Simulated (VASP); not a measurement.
# NdZrS2 (P-6m2) in VASP: a series of runs, part 2 of 2

VASP 6.6.1. The steps go on from the part before.

### Step 4. Single point, PBE

This run uses another cell than the first one, of 20.80 Å³/atom.

Contents of INCAR:

```
SYSTEM = NdZrS2
ALGO = Normal
EDIFF = 1E-6
ENCUT = 500
GGA = PE
GGA_COMPAT = .FALSE.
ISIF = 2
ISMEAR = 0
LASPH = .TRUE.
LCHARG = .TRUE.
LELF = .TRUE.
LMAXMIX = 6
LREAL = .FALSE.
LVHAR = .TRUE.
LWAVE = .FALSE.
NBANDS = 26
NELM = 200
PREC = Accurate
SIGMA = 0.1
```

Contents of KPOINTS:

```
k-points
0
G
  12 12 6
  0 0 0
```

Contents of POSCAR:

```
NdZrS2
1.0
    3.6252981521      0.0000000000      0.0000000000
   -1.8126490760      3.1396002960      0.0000000000
    0.0000000000      0.0000000000      7.3102500088
Nd Zr S
1 1 2
Direct
    0.6666666667      0.3333333333      0.5000000000
    0.6666666667      0.3333333333      0.0000000000
    0.3333333333      0.6666666667      0.2229954587
    0.3333333333      0.6666666667      0.7770045413
```

Potentials or basis: VASP PAW PBE potentials, release 64 (Nd_3, Zr_sv, S), 4f in core.

Command:

```console
$ cat potpaw_PBE.64/Nd_3/POTCAR potpaw_PBE.64/Zr_sv/POTCAR potpaw_PBE.64/S/POTCAR > POTCAR
$ mpirun -np 1 vasp_std > vasp.out
```

OUTCAR:

```text
SYSTEM = NdZrS2
   EDIFF = 1E-6
   ENCUT = 500
   GGA = PE
   ISIF = 2
   ISMEAR = 0
   LASPH = .TRUE.
   LREAL = .FALSE.
   NELM = 200
   PREC = Accurate

 ion  position               nearest neighbor table
   1  0.667  0.333  0.500-   3 2.91   4 2.91   3 2.91   4 2.91   3 2.91   4 2.91   2 3.66   2 3.66

   2  0.667  0.333  0.000-   3 2.65   4 2.65   3 2.65   4 2.65   3 2.65   4 2.65   1 3.66   1 3.66

   3  0.333  0.667  0.223-   2 2.65   2 2.65   2 2.65   1 2.91   1 2.91   1 2.91
   4  0.333  0.667  0.777-   2 2.65   2 2.65   2 2.65   1 2.91   1 2.91   1 2.91

  LATTYP: Found a hexagonal cell.
 ALAT       =     3.6252981521
 C/A-ratio  =     2.0164548410

  Lattice vectors:

 A1 = (   3.6252981521,   0.0000000000,   0.0000000000)
 A2 = (  -1.8126490760,   3.1396002960,   0.0000000000)
 A3 = (   0.0000000000,   0.0000000000,   7.3102500088)

Analysis of symmetry for initial positions (statically):
=====================================================================
 Subroutine PRICEL returns:
 Original cell was already a primitive cell.

 Routine SETGRP: Setting up the symmetry group for a
 hexagonal supercell.

 Subroutine GETGRP returns: Found 12 space group operations
 (whereof 12 operations were pure point group operations)
 out of a pool of 24 trial point group operations.

The static configuration has the point symmetry D_3h.

Analysis of symmetry for dynamics (positions and initial velocities):
=====================================================================
 Subroutine PRICEL returns:
 Original cell was already a primitive cell.

 Routine SETGRP: Setting up the symmetry group for a
 hexagonal supercell.

 Subroutine GETGRP returns: Found 12 space group operations
 (whereof 12 operations were pure point group operations)
[... 122 lines left out ...]
   EFERMI_NEDOS =   21; number of points for ismear=-14 and -15
   IALGO  =     38    algorithm
   IMIX   =      4    mixing-type and parameters
     AMIX     =   0.40;   BMIX     =  1.00
     AMIX_MAG =   1.60;   BMIX_MAG =  1.00
  volume/ion in A,a.u.               =      20.80       140.37
  Fermi-wavevector in a.u.,A,eV,Ry     =   1.226631  2.317997 20.471660  1.504625
  Thomas-Fermi vector in A             =   2.361625
   LORBIT       =      0    0 simple, 1 ext, 2 COOP (PROOUT), +10 PAW based schemes
   GGA     = PE    functional components
   LHFCALC =     F    Hartree Fock is set to
   AEXX    =    0.0000 exact exchange contribution
   IVDW    =     0    specifies the selected vdW correction
   LEPSILON=     F    determine dielectric tensor
   LRPA    =     F    only Hartree local field effects (RPA)
 non-spin polarized calculation
 Gauss-broadening in eV      SIGMA  =   0.10
  energy-cutoff  :      500.00
  volume of cell :       83.21
 maximum number of plane-waves:      2140
 NGX is ok and might be reduce to    28
   NGX = 13   NGY = 13   NGZ = 27

 number of electron      34.9999999 magnetization

 Free energy of the ion-electron system (eV)
  ---------------------------------------------------
  ext. energy  EPLUGINS =         0.00000000
  ---------------------------------------------------
  free energy    TOTEN  =       -28.22859979 eV

  energy without entropy =      -28.21135394  energy(sigma->0) =      -28.21997687

 E-fermi :   7.4320     XC(G=0): -10.7698

 val. band max:        7.4280574146   @ k =   0.2500   0.1667   0.1667
 cond. band min:       7.4416277230   @ k =   0.0833   0.0000   0.5000
 fundamental gap:      0.0135703084
 Fermi energy:         7.4320137402

 k-point     1 :       0.0000    0.0000    0.0000
  band No.  band energies     occupation
      1     -41.8960      2.00000
      2     -30.5257      2.00000
      3     -20.0306      2.00000
      4     -19.8268      2.00000
      5     -19.8268      2.00000
      6     -12.0324      2.00000
[... 685 lines left out ...]
     25      11.6681      0.00000
     26      12.3996      0.00000

 [... further k-points ...]

------------------------ aborting loop because EDIFF is reached ----------------------------------------

  FORCE on cell =-STRESS in cart. coord.  units (eV):
  Direction    XX          YY          ZZ          XY          YZ          ZX
  --------------------------------------------------------------------------------------
  -------------------------------------------------------------------------------------
  Total        0.0325373      0.0325373      0.0597139      0.0000000      0.0000000     -0.0000000
  in kB        0.6265296      0.6265296      1.1498357      0.0000000      0.0000000     -0.0000000
  external PRESSURE =       0.8009649 kB  Pullay stress =       0.0000000 kB

 VOLUME and BASIS-vectors are now :
 -----------------------------------------------------------------------------
  energy-cutoff  :      500.00
  volume of cell :       83.21
      direct lattice vectors                 reciprocal lattice vectors
     3.625298152  0.000000000  0.000000000     0.275839381  0.159255941  0.000000000
    -1.812649076  3.139600296  0.000000000     0.000000000  0.318511882  0.000000000
     0.000000000  0.000000000  7.310250009     0.000000000  0.000000000  0.136794227

 POSITION                                       TOTAL-FORCE (eV/Angst)
 -----------------------------------------------------------------------------------
      1.81265      1.04653      3.65513         0.000000      0.000000      0.000000
      1.81265      1.04653      0.00000         0.000000      0.000000      0.000000
     -0.00000      2.09307      1.63015        -0.000000     -0.000000      0.002568
     -0.00000      2.09307      5.68010        -0.000000     -0.000000     -0.002568
 -----------------------------------------------------------------------------------
    total drift:                               -0.000000      0.000000      0.000000

  FREE ENERGIE OF THE ION-ELECTRON SYSTEM (eV)
  ---------------------------------------------------
  free  energy   TOTEN  =       -28.2285997938 eV

  energy  without entropy=      -28.2113539404  energy(sigma->0) =      -28.21997687
```

Run time: 94 s. Hardware: 1 thread of Intel Xeon Platinum 8559C (Emerald Rapids), shared host; peak memory 0.3 GiB.

What came out:

| Quantity | Value |
| --- | --- |
| Free energy | -28.2286 eV |
| Pressure | 0.1 GPa |
| Band gap on the k mesh | zero (an odd number of electrons rules out a gap without spin polarisation) |

Forces in eV/Å, atoms in the order of the input:
```
Nd   0.000  0.000  0.000
Zr   0.000  0.000  0.000
S    0.000  0.000  0.003
S    0.000  0.000 -0.003
```

Levels at points of the mesh, in eV from the Fermi level:
| k point | band 15 | band 16 | band 17 | band 18 | band 19 | band 20 | band 21 | band 22 |
| --- | --- | --- | --- | --- | --- | --- | --- | --- |
| (0.00, 0.00, 0.00) | -3.00 | -2.68 | -1.88 | 0.70 | 0.70 | 1.73 | 2.01 | 2.01 |
| (0.50, 0.00, 0.00) | -3.95 | -3.01 | -1.53 | 0.05 | 2.19 | 2.89 | 2.95 | 3.04 |
| (0.00, 0.00, 0.50) | -3.01 | -3.01 | 0.10 | 0.38 | 0.92 | 0.92 | 1.19 | 1.19 |
| (0.50, 0.00, 0.50) | -3.81 | -3.54 | -0.61 | -0.30 | 1.91 | 2.06 | 2.62 | 3.38 |

Caveat: spin-orbit coupling is left out, which moves the levels of the heavy elements; the 4f electrons are frozen in the core, so they carry no moment and show no levels; the run has no spin polarisation. Spin polarisation is off, so any magnetic state and its effect on volume and gap are missing.

### Step 5. Single point, PBE

This run uses another cell than the first one, of 20.81 Å³/atom.

Contents of INCAR:

```
PREC = Accurate ; ENCUT = 500
EDIFF = 1E-6 ; ISMEAR = 0
SIGMA = 0.1 ; LREAL = False
LASPH = True ; NELM = 200
ALGO = Normal ; ISIF = 2
LWAVE = False ; LCHARG = True
GGA = PE ; LELF = True
LVHAR = True ; NBANDS = 26
GGA_COMPAT = False ; LMAXMIX = 6
```

Contents of KPOINTS:

```
Automatic mesh
0
Gamma
  12 12 6
```

Contents of POSCAR:

```
NdZrS2
1.0
    3.6262103527      0.0000000000      0.0000000000
   -1.8131051763      3.1403902849      0.0000000000
    0.0000000000      0.0000000000      7.3092275676
Nd Zr S
1 1 2
Direct
    0.6666666667      0.3333333333      0.5000000000
    0.6666666667      0.3333333333      0.0000000000
    0.3333333333      0.6666666667      0.2229939308
    0.3333333333      0.6666666667      0.7770060692
```

Command:

```console
$ cat potpaw_PBE.64/Nd_3/POTCAR potpaw_PBE.64/Zr_sv/POTCAR potpaw_PBE.64/S/POTCAR > POTCAR
$ mpirun -np 1 vasp_std > vasp.out
```

Wall time 98 s (1 thread of Intel Xeon Platinum 8559C (Emerald Rapids), shared host); peak memory 0.3 GiB.

It converged, with:

```yaml
Free_energy: -28.2286 eV
Pressure: 0.0 GPa
Largest_force: 0.003 eV/Å
Band_gap_on_the_k_mesh: zero (an odd number of electrons rules out a gap without spin polarisation)
```

Forces in eV/Å, atoms in the order of the input:
```
Nd   0.000  0.000  0.000
Zr   0.000  0.000  0.000
S    0.000  0.000  0.003
S    0.000  0.000 -0.003
```

Stress tensor (GPa, compression positive):
```
0.02 0.00 0.00
0.00 0.02 0.00
0.00 0.00 0.11
```

Levels at points of the mesh, in eV from the Fermi level:
```tsv
k point	band 16	band 17	band 18	band 19	band 20	band 21
(0.00, 0.00, 0.00)	-2.68	-1.88	0.70	0.70	1.73	2.01
(0.50, 0.00, 0.00)	-3.01	-1.53	0.05	2.19	2.89	2.95
(0.00, 0.00, 0.50)	-3.01	0.10	0.38	0.92	0.92	1.19
(0.50, 0.00, 0.50)	-3.54	-0.61	-0.30	1.91	2.06	2.62
```

Caveat: spin-orbit coupling is left out, which moves the levels of the heavy elements; the 4f electrons are frozen in the core, so they carry no moment and show no levels; the run has no spin polarisation.

### Step 6. Summary

| cell | gap on the mesh (eV) | pressure (GPa) |
| --- | --- | --- |
| a = 3.584, b = 3.584, c = 7.258 Å, angles 90.0, 90.0, 120.0°, 4 atoms, atomic positions A | none | 3.3 |
| a = 3.626, b = 3.626, c = 7.309 Å, angles 90.0, 90.0, 120.0°, 4 atoms, atomic positions B | none | 0.0 |
| a = 3.625, b = 3.625, c = 7.310 Å, angles 90.0, 90.0, 120.0°, 4 atoms, atomic positions B | none | 0.1 |

Alike in all rows: task single point; level PBE; potentials or basis VASP PAW PBE potentials, release 64 (Nd_3, Zr_sv, S), 4f in core; no spin polarisation; k mesh 12 × 12 × 6; cutoff (eV) 500; smearing gaussian 0.1 eV.

Caveats: spin-orbit coupling is left out, which moves the levels of the heavy elements; the 4f electrons are frozen in the core, so they carry no moment and show no levels; the run has no spin polarisation; the cell stands under pressure (at least some runs).

Absolute energies hang on the potentials; compare differences alone.
